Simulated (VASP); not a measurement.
# Si16C15 (a cell with a defect) in VASP: further runs

Si16C15 (a cell with a defect) is run at these levels: PBE; tasks: single point.

All numbers are computed with VASP 6.6.1; they aren't measurements. Logs are shortened: lines on timing, memory, paths and dates and some standing lists are left out, and cuts for length are marked.

## 1. The cell of the first run

The cell holds a defect, 31 atoms: a = 7.586 Å, b = 7.586 Å, c = 7.586 Å, α = 109.47°, β = 109.47°, γ = 109.47°.

## 2. Single point, PBE

Contents of INCAR:

```
SYSTEM = Si16C15
ALGO = Normal
EDIFF = 1E-6
ENCUT = 520
GGA = PE
GGA_COMPAT = .FALSE.
ISIF = 2
ISMEAR = -1
LASPH = .TRUE.
LCHARG = .FALSE.
LREAL = Auto
LWAVE = .FALSE.
NBANDS = 83
NELM = 120
PREC = Accurate
SIGMA = 0.01
```

Contents of KPOINTS:

```
k-points
0
G
  1 1 1
  0 0 0
```

Contents of POSCAR:

```
Si16C15
1.0
   -4.3797050000      4.3797050000     -4.3797050000
    4.3797050000      4.3797050000      4.3797050000
    4.3797050000     -4.3797050000     -4.3797050000
Si C
16 15
Direct
    0.0199661849      0.0078737038      0.7591466777
   -0.0105829046      0.2443647460      0.4980663081
   -0.0106960400      0.4982511379      0.2441288854
    0.0202682601      0.7596648633      0.0077907074
    0.2444123520     -0.0012120679      0.4894782868
    0.2933941898      0.2980623124      0.2978947212
    0.2443738791      0.4896487320     -0.0013764626
    0.2436363865      0.7375428254      0.7374006925
    0.4928252017     -0.0157003725      0.2361953602
    0.4925068013      0.2361490100     -0.0157680711
    0.5024600972      0.5013657313      0.7531470727
    0.5023741325      0.7532050675      0.5011644620
    0.7393631535     -0.0074236735     -0.0076813393
    0.7514160200      0.2534268861      0.7501876268
    0.7281183322      0.5014611715      0.5012936944
    0.7513841686      0.7502519005      0.2531090564
    0.1054335851      0.0379665982      0.0376985436
   -0.0058860129      0.2458954427      0.7517468642
   -0.0210946856      0.4888986815      0.4887106552
   -0.0058362378      0.7520009909      0.2456246482
    0.2528075521     -0.0136369915      0.7352964412
    0.2476663383      0.2523784136      0.5110137555
    0.2475263745      0.5111320283      0.2521806834
    0.2530445544      0.7356281987     -0.0136294568
    0.4991186621      0.0090222972      0.4919131540
    0.4990060974      0.4919595041      0.0088252519
    0.4971701290      0.7440495421      0.7439074093
    0.7439407449     -0.0042396691      0.2394566529
    0.7437600249      0.2396701376     -0.0044199324
    0.7560630225      0.5074014117      0.7600969700
    0.7558815034      0.7601377262      0.5070017273
```

Potentials or basis: VASP PAW PBE potentials, release 64 (Si, C).

The run is started by

```sh
$ cat potpaw_PBE.64/Si/POTCAR potpaw_PBE.64/C/POTCAR > POTCAR
$ mpirun -np 1 vasp_gam > vasp.out
```

OUTCAR:

```text
SYSTEM = Si16C15
   EDIFF = 1E-6
   ENCUT = 520
   GGA = PE
   ISIF = 2
   ISMEAR = -1
   LASPH = .TRUE.
   LREAL = Auto
   NELM = 120
   PREC = Accurate

 ion  position               nearest neighbor table
   1  0.020  0.008  0.759-  21 1.89  18 1.90  17 1.90  31 1.93  10 2.93   7 2.99   8 3.06   5 3.07
                             4 3.08   2 3.09  16 3.14
   2  0.989  0.244  0.498-  28 1.91  19 1.91  22 1.91  18 1.91  14 3.04   8 3.06  16 3.06   9 3.08
                             1 3.09   7 3.10   5 3.10  13 3.13   3 3.15   6 3.15
   3  0.989  0.498  0.244-  29 1.91  19 1.91  23 1.91  20 1.91  16 3.04   8 3.06  14 3.06  10 3.08
                             4 3.09   5 3.10   7 3.10  13 3.13   2 3.15   6 3.15
   4  0.020  0.760  0.008-  24 1.89  20 1.90  17 1.90  30 1.94   9 2.93   5 2.99   8 3.06   7 3.07
                             1 3.08   3 3.09  14 3.14
   5  0.244  0.999  0.489-  22 1.87  20 1.87  21 1.88  25 1.90   4 2.99  16 3.05   1 3.07  10 3.07
                             6 3.07   3 3.10   2 3.10   9 3.11  11 3.11  12 3.12  14 3.14
   6  0.293  0.298  0.298-  17 1.86  22 1.88  23 1.88  15 2.70  12 2.83  11 2.83   5 3.07   7 3.07
                             2 3.15   3 3.15
   7  0.244  0.490  0.999-  23 1.87  18 1.87  24 1.88  26 1.90   1 2.99  14 3.05   9 3.06   4 3.07
                             6 3.07   2 3.10   3 3.10  10 3.11  12 3.11  11 3.12  16 3.14
   8  0.244  0.738  0.737-  21 1.87  24 1.87  27 1.89  19 1.93   2 3.06   3 3.06   4 3.06   1 3.06
                            12 3.07  11 3.07  13 3.07  10 3.09   9 3.09
   9  0.493  0.984  0.236-  24 1.87  25 1.87  28 1.87   4 2.93  13 3.04  16 3.05   7 3.06  12 3.07
                             2 3.08   8 3.09   5 3.11  10 3.12
  10  0.493  0.236  0.984-  21 1.87  26 1.87  29 1.87   1 2.93  13 3.04  14 3.06   5 3.07  11 3.08
                             3 3.08   8 3.09   7 3.11   9 3.12
  11  0.502  0.501  0.753-  27 1.88  22 1.89  30 1.89  26 1.97   6 2.83  15 2.96  13 3.04   8 3.07
                            10 3.08  14 3.08  16 3.10   5 3.11   7 3.12  12 3.12
  12  0.502  0.753  0.501-  27 1.88  23 1.89  31 1.89  25 1.97   6 2.83  15 2.96  13 3.04   8 3.07
                             9 3.07  16 3.08  14 3.10   7 3.11   5 3.12  11 3.12
  13  0.739  0.993  0.992-  29 1.86  28 1.86  27 1.87  17 2.57   9 3.04  10 3.04  12 3.04  11 3.04
                             8 3.07  14 3.12  16 3.12   3 3.13   2 3.13
  14  0.751  0.253  0.750-  18 1.86  30 1.89  25 1.91  29 1.92   2 3.04   7 3.05  10 3.06   3 3.06
                            11 3.08  15 3.08  12 3.10  13 3.12   4 3.14   5 3.14
  15  0.728  0.501  0.501-  30 1.89  31 1.89  19 1.97   6 2.70  12 2.96  11 2.96  14 3.08  16 3.08

  16  0.751  0.750  0.253-  20 1.86  31 1.89  26 1.91  28 1.92   3 3.04   9 3.05   5 3.05   2 3.06
                            12 3.08  15 3.08  11 3.10  13 3.12   1 3.14   7 3.14
  17  0.105  0.038  0.038-   6 1.86   4 1.90   1 1.90  13 2.57
  18  0.994  0.246  0.752-  14 1.86   7 1.87   1 1.90   2 1.91
  19  0.979  0.489  0.489-   2 1.91   3 1.91   8 1.93  15 1.97
  20  0.994  0.752  0.246-  16 1.86   5 1.87   4 1.90   3 1.91
  21  0.253  0.986  0.735-  10 1.87   8 1.87   5 1.88   1 1.89
  22  0.248  0.252  0.511-   5 1.87   6 1.88  11 1.89   2 1.91
  23  0.248  0.511  0.252-   7 1.87   6 1.88  12 1.89   3 1.91
  24  0.253  0.736  0.986-   9 1.87   8 1.87   7 1.88   4 1.89
  25  0.499  0.009  0.492-   9 1.87   5 1.90  14 1.91  12 1.97
  26  0.499  0.492  0.009-  10 1.87   7 1.90  16 1.91  11 1.97
  27  0.497  0.744  0.744-  13 1.87  11 1.88  12 1.88   8 1.89
  28  0.744  0.996  0.239-  13 1.86   9 1.87   2 1.91  16 1.92
  29  0.744  0.240  0.996-  13 1.86  10 1.87   3 1.91  14 1.92
  30  0.756  0.507  0.760-  15 1.89  14 1.89  11 1.89   4 1.94
  31  0.756  0.760  0.507-  15 1.89  16 1.89  12 1.89   1 1.93

  LATTYP: Found a body centered cubic cell.
 ALAT       =     8.7594100000

  Lattice vectors:

 A1 = (  -4.3797050000,   4.3797050000,  -4.3797050000)
 A2 = (   4.3797050000,   4.3797050000,   4.3797050000)
 A3 = (   4.3797050000,  -4.3797050000,  -4.3797050000)

Analysis of symmetry for initial positions (statically):
=====================================================================
 Subroutine PRICEL returns:
 Original cell was already a primitive cell.

 Routine SETGRP: Setting up the symmetry group for a
 body centered cubic supercell.

 Subroutine GETGRP returns: Found  1 space group operations
 (whereof  1 operations were pure point group operations)
 out of a pool of 48 trial point group operations.

The static configuration has the point symmetry C_1 .

Analysis of symmetry for dynamics (positions and initial velocities):
=====================================================================
 Subroutine PRICEL returns:
 Original cell was already a primitive cell.

 Routine SETGRP: Setting up the symmetry group for a
 body centered cubic supercell.

 Subroutine GETGRP returns: Found  1 space group operations
 (whereof  1 operations were pure point group operations)
 out of a pool of 48 trial point group operations.

The dynamic configuration has the point symmetry C_1 .

 Subroutine INISYM returns: Found  1 space group operations
 (whereof  1 operations are pure point group operations),
 and found     1 'primitive' translations

----------------------------------------------------------------------------------------

                                     Primitive cell

  volume of cell :     336.0428

  direct lattice vectors                    reciprocal lattice vectors
    -4.379705000  4.379705000 -4.379705000     0.000000000  0.114162940 -0.114162940
     4.379705000  4.379705000  4.379705000     0.114162940  0.114162940  0.000000000
     4.379705000 -4.379705000 -4.379705000     0.114162940  0.000000000 -0.114162940

  length of vectors
     7.585871582  7.585871582  7.585871582     0.161450778  0.161450778  0.161450778

  position of ions in fractional coordinates (direct lattice)
     0.019966185  0.007873704  0.759146678
     0.989417095  0.244364746  0.498066308
     0.989303960  0.498251138  0.244128885
     0.020268260  0.759664863  0.007790707
     0.244412352  0.998787932  0.489478287
     0.293394190  0.298062312  0.297894721
[... 23 lines left out ...]
     0.756063023  0.507401412  0.760096970
     0.755881503  0.760137726  0.507001727

  ion indices of the primitive-cell ions
   primitive index   ion index
                 1           1
                 2           2
                 3           3
                 4           4
                 5           5
                 6           6
[... 23 lines left out ...]
                30          30
                31          31

----------------------------------------------------------------------------------------

 KPOINTS: k-points

Automatic generation of k-mesh.
 Grid dimensions read from file:
 generate k-points for:    1    1    1

 Generating k-lattice:

  Cartesian coordinates                     Fractional coordinates (reciprocal lattice)
     0.000000000  0.114162940 -0.114162940     1.000000000  0.000000000  0.000000000
     0.114162940  0.114162940  0.000000000     0.000000000  1.000000000  0.000000000
     0.114162940  0.000000000 -0.114162940     0.000000000  0.000000000  1.000000000

  Length of vectors
     0.161450778  0.161450778  0.161450778

  Shift w.r.t. Gamma in fractional coordinates (k-lattice)
     0.000000000  0.000000000  0.000000000

 Subroutine IBZKPT returns following result:
 ===========================================

 Found      1 irreducible k-points:

 Following reciprocal coordinates:
            Coordinates               Weight
  0.000000  0.000000  0.000000      1.000000
   k-points           NKPTS =      1   k-points in BZ     NKDIM =      1   number of bands    NBANDS=     83
   number of dos      NEDOS =    301   number of ions     NIONS =     31
   total plane-waves  NPLWV = 175616
   dimension x,y,z NGX =    56 NGY =   56 NGZ =   56
   dimension x,y,z NGXF=   112 NGYF=  112 NGZF=  112
   ions per type =              16  15
   NGX,Y,Z   is equivalent  to a cutoff of  12.27, 12.27, 12.27 a.u.
   NGXF,Y,Z  is equivalent  to a cutoff of  24.55, 24.55, 24.55 a.u.
 SYSTEM =  Si16C15
   PREC   = accura    normal or accurate (medium, high low for compatibility)
   ISTART =      0    job   : 0-new  1-cont  2-samecut
   ICHARG =      2    charge: 1-file 2-atom 10-const
   ISPIN  =      1    spin polarized calculation?
   LNONCOLLINEAR =      F non collinear calculations
   LSORBIT =      F    spin-orbit coupling
   LASPH  =      T    aspherical Exc in radial PAW
   ENCUT  =  520.0 eV  38.22 Ry    6.18 a.u.  14.10 14.10 14.10*2*pi/ulx,y,z
   NELM   =    120;   NELMIN=  2; NELMDL= -5     # of ELM steps
   EDIFF  = 0.1E-05   stopping-criterion for ELM
   LREAL  =      T    real-space projection
   EDIFFG = 0.1E-04   stopping-criterion for IOM
   NSW    =      0    number of steps for IOM
   IBRION =     -1    ionic relax: 0-MD 1-quasi-New 2-CG
   NFREE  =      0    steps in history (QN), initial steepest desc. (CG)
   ISIF   =      2    stress and relaxation
   ISYM   =      2    0-nonsym 1-usesym 2-fastsym
   POTIM  = 0.5000    time-step for ionic-motion
   TEBEG  =    0.0;   TEEND  =   0.0 temperature during run
   PSTRESS=    0.0 pullay stress
   NELECT =     124.0000    total number of electrons
   NUPDOWN=      -1.0000    fix difference up-down
   EMIN   =  10.00;   EMAX   =-10.00  energy-range for DOS
   EFERMI =   0.00;   METHOD = LEGACY
   ISMEAR =    -1;   SIGMA  =   0.01  broadening in eV -4-tet -1-fermi 0-gaus
   EFERMI_NEDOS =   21; number of points for ismear=-14 and -15
   IALGO  =     38    algorithm
   IMIX   =      4    mixing-type and parameters
     AMIX     =   0.40;   BMIX     =  1.00
     AMIX_MAG =   1.60;   BMIX_MAG =  1.00
  volume/ion in A,a.u.               =      10.84        73.15
  Fermi-wavevector in a.u.,A,eV,Ry     =   1.174223  2.218959 18.759704  1.378799
  Thomas-Fermi vector in A             =   2.310623
   LORBIT       =      0    0 simple, 1 ext, 2 COOP (PROOUT), +10 PAW based schemes
   GGA     = PE    functional components
   LHFCALC =     F    Hartree Fock is set to
   AEXX    =    0.0000 exact exchange contribution
   IVDW    =     0    specifies the selected vdW correction
   LEPSILON=     F    determine dielectric tensor
   LRPA    =     F    only Hartree local field effects (RPA)
 non-spin polarized calculation
  energy-cutoff  :      520.00
  volume of cell :      336.04
 maximum number of plane-waves:      4475
   NGX = 29   NGY = 29   NGZ = 29

 number of electron     124.0000000 magnetization

 Free energy of the ion-electron system (eV)
  ---------------------------------------------------
  ext. energy  EPLUGINS =         0.00000000
  ---------------------------------------------------
  free energy    TOTEN  =      -224.19082980 eV

  energy without entropy =     -224.19082980  energy(sigma->0) =     -224.19082980

 E-fermi :   9.0651     XC(G=0): -11.2057

 val. band max:        8.7589120744   @ k =   0.0000   0.0000   0.0000
 cond. band min:       9.3833812142   @ k =   0.0000   0.0000   0.0000
 fundamental gap:      0.6244691398
 Fermi energy:         9.0651453702

 k-point     1 :       0.0000    0.0000    0.0000
  band No.  band energies     occupation
      1      -7.4411      2.00000
      2      -4.7847      2.00000
      3      -4.7826      2.00000
      4      -4.7592      2.00000
      5      -4.6674      2.00000
      6      -4.6383      2.00000
[... 66 lines left out ...]
     73      13.0688      0.00000
     74      13.0983      0.00000
 [bands above 74 left out]

------------------------ aborting loop because EDIFF is reached ----------------------------------------

  FORCE on cell =-STRESS in cart. coord.  units (eV):
  Direction    XX          YY          ZZ          XY          YZ          ZX
  --------------------------------------------------------------------------------------
  -------------------------------------------------------------------------------------
  Total        3.1746464     -2.6662299     -2.6215938     -2.7336166      2.7607704      2.7620122
  in kB       15.1360087    -12.7119920    -12.4991769    -13.0332765     13.1627401     13.1686607
  external PRESSURE =      -3.3583868 kB  Pullay stress =       0.0000000 kB

 VOLUME and BASIS-vectors are now :
 -----------------------------------------------------------------------------
  energy-cutoff  :      520.00
  volume of cell :      336.04
      direct lattice vectors                 reciprocal lattice vectors
    -4.379705000  4.379705000 -4.379705000     0.000000000  0.114162940 -0.114162940
     4.379705000  4.379705000  4.379705000     0.114162940  0.114162940  0.000000000
     4.379705000 -4.379705000 -4.379705000     0.114162940  0.000000000 -0.114162940

 POSITION                                       TOTAL-FORCE (eV/Angst)
 -----------------------------------------------------------------------------------
      3.27188     -3.20291     -3.37780         0.045108      0.067893      0.051325
     -1.08173      3.22222     -5.44449        -0.034167      0.060019     -0.051372
     -1.08145      5.44584     -3.21988        -0.032794      0.051247     -0.061671
      3.27246      3.38176      3.20422         0.037551     -0.076013     -0.066536
      5.44771      3.30108      1.16017         0.064988     -0.036659     -0.138111
      1.32514      1.28571     -1.28425        -0.352463     -0.324038      0.328620
[... 23 lines left out ...]
      2.23994      2.20460     -4.41807        -0.024176     -0.063433     -0.047052
      2.23916      4.41920     -2.20188        -0.022536      0.048194      0.059726
 -----------------------------------------------------------------------------------
    total drift:                               -0.047184     -0.005023      0.001482

  FREE ENERGIE OF THE ION-ELECTRON SYSTEM (eV)
  ---------------------------------------------------
  free  energy   TOTEN  =      -224.1908297952 eV

  energy  without entropy=     -224.1908297952  energy(sigma->0) =     -224.19082980
```

Wall time 85 s (1 thread of Intel Xeon 8481C, shared host); peak memory 0.38 GiB.

Results:

```
Free energy            : -224.1908 eV
Pressure               : -0.3 GPa
Largest force          : 2.695 eV/Å
Band gap on the k mesh : 0.62 eV
```

Forces on the atoms (eV/Å):
```
Si   0.045  0.068  0.051
Si  -0.034  0.060 -0.051
Si  -0.033  0.051 -0.062
Si   0.038 -0.076 -0.067
Si   0.065 -0.037 -0.138
Si  -0.352 -0.324  0.329
Si   0.066  0.140  0.037
Si   0.071  0.114 -0.113
Si  -0.116  0.145 -0.417
Si  -0.121  0.434 -0.143
Si  -0.079  0.075  0.063
Si  -0.076 -0.060 -0.075
Si  -0.119  0.292 -0.294
Si  -0.031  0.062 -0.039
Si   0.025  0.047 -0.047
Si  -0.029  0.041 -0.063
C    0.641 -1.846  1.856
C    0.052  0.185  0.039
C    0.020  0.058 -0.057
C    0.053 -0.043 -0.186
C    0.172 -0.004 -0.176
C   -0.114  0.027 -0.057
C   -0.116  0.060 -0.029
C    0.169  0.168  0.005
C    0.016 -0.039 -0.058
C    0.019  0.059  0.042
C    0.040  0.128 -0.128
C   -0.111  0.109 -0.121
C   -0.113  0.121 -0.114
C   -0.024 -0.063 -0.047
C   -0.023  0.048  0.060
```

Stress tensor (GPa, compression positive):
```
 1.51 -1.30  1.32
-1.30 -1.27  1.32
 1.32  1.32 -1.25
```

Levels at points of the mesh, in eV from the valence-band top:
```csv
k point,band 60,band 61,band 62,band 63,band 64,band 65
"(0.00, 0.00, 0.00)",-1.42,-1.00,0.00,0.62,0.79,0.94
```

Caveat: the k points lie up to 1.01 Å⁻¹ apart, too coarse for converged energies, forces and pressures.

## 3. Single point, PBE

Contents of INCAR:

```
SYSTEM = Si16C15
PREC = Accurate
ENCUT = 520
EDIFF = 1E-6
ISMEAR = -1
SIGMA = 0.01
LREAL = Auto
LASPH = .TRUE.
NELM = 120
ALGO = Normal
ISIF = 2
LWAVE = .FALSE.
LCHARG = .FALSE.
GGA = PE
NBANDS = 83
GGA_COMPAT = .FALSE.
```

Contents of KPOINTS:

```
regular mesh
0
G
  1 1 1
  0 0 0
```

Contents of POSCAR:

```
Si16C15
1.0
   -4.3797050000      4.3797050000     -4.3797050000
    4.3797050000      4.3797050000      4.3797050000
    4.3797050000     -4.3797050000     -4.3797050000
Si C
16 15
Direct
    0.0035400786     -0.0085510325      0.7472070607
   -0.0099458754      0.2425459021      0.4980167614
   -0.0100094641      0.4980840034      0.2424376756
    0.0038809692      0.7479113319     -0.0085299124
    0.2426278711     -0.0013537441      0.4875311237
    0.3211610143      0.3314333956      0.3314435561
    0.2425885990      0.4875572670     -0.0013963269
    0.2414861275      0.7404526104      0.7404562636
    0.4798356282     -0.0147568158      0.2323505807
    0.4796070740      0.2321988581     -0.0147735978
    0.5028966563      0.5019096035      0.7543921337
    0.5027548659      0.7542808249      0.5018058294
    0.7192963910     -0.0071404353     -0.0072032249
    0.7512501413      0.2503479116      0.7522575151
    0.7277868030      0.4971176141      0.4971090519
    0.7512219430      0.7522220104      0.2501360251
    0.3962198367      0.1722264399      0.1723364930
   -0.0041154598      0.2397285890      0.7547903341
   -0.0206464819      0.4884858683      0.4884202246
   -0.0040378290      0.7549294987      0.2396145402
    0.2435501934     -0.0147724561      0.7311492441
    0.2441076511      0.2519186795      0.5102485213
    0.2439707697      0.5101476013      0.2518149053
    0.2437418730      0.7312401178     -0.0147141189
    0.5009976699      0.0058696876      0.4959220998
    0.5009271172      0.4958300844      0.0058461700
    0.4939960568      0.7433816889      0.7433723276
    0.7425486420     -0.0031174474      0.2447181945
    0.7424082216      0.2447844090     -0.0031626559
    0.7504528273      0.5007458265      0.7514629410
    0.7502243873      0.7513458098      0.5004434089
```

Potentials or basis: VASP PAW PBE potentials, release 64 (Si, C).

The run is started by

```sh
$ cat potpaw_PBE.64/Si/POTCAR potpaw_PBE.64/C/POTCAR > POTCAR
$ mpirun -np 1 vasp_gam > vasp.out
```

It took 98 s on 1 thread of Intel Xeon 8481C, shared host; peak memory 0.37 GiB.

Results (log left out):

```yaml
Free_energy: -224.2111 eV
Pressure: 1.8 GPa
Largest_force: 2.726 eV/Å
Band_gap_on_the_k_mesh: 0.63 eV
```

Forces in eV/Å, atoms in the order of the input:
```
Si  -0.126 -0.282  0.276
Si  -0.074 -0.042  0.005
Si  -0.073 -0.006  0.041
Si  -0.124 -0.294  0.282
Si   0.041 -0.116  0.015
Si   0.163 -0.012  0.014
Si   0.040 -0.017  0.112
Si   0.146 -0.002  0.007
Si   0.011 -0.057 -0.049
Si   0.009  0.062  0.058
Si  -0.065 -0.012  0.121
Si  -0.063 -0.118  0.011
Si   0.148 -0.088  0.090
Si  -0.047 -0.083 -0.013
Si  -0.089 -0.040  0.043
Si  -0.046  0.012  0.079
C    0.280  1.918 -1.917
C   -0.020 -0.018 -0.012
C   -0.011 -0.025  0.024
C   -0.022  0.011  0.017
C    0.191 -0.133  0.071
C   -0.083 -0.088  0.090
C   -0.085 -0.086  0.086
C    0.191 -0.073  0.135
C   -0.022 -0.172 -0.071
C   -0.021  0.074  0.172
C    0.037 -0.001  0.005
C    0.001 -0.052 -0.058
C   -0.004  0.059  0.050
C   -0.140 -0.181  0.135
C   -0.142 -0.136  0.180
```

Stress tensor (GPa, compression positive):
```
 5.24  2.70 -2.71
 2.70  0.09 -0.75
-2.71 -0.75  0.10
```

Levels at points of the mesh, in eV from the valence-band top:
| k point | band 58 | band 59 | band 60 | band 61 | band 62 | band 63 | band 64 | band 65 | band 66 | band 67 |
| --- | --- | --- | --- | --- | --- | --- | --- | --- | --- | --- |
| (0.00, 0.00, 0.00) | -1.44 | -1.39 | -1.33 | -1.09 | 0.00 | 0.63 | 0.94 | 1.72 | 2.01 | 2.41 |

Caveat: the k points lie up to 1.01 Å⁻¹ apart, too coarse for converged energies, forces and pressures.
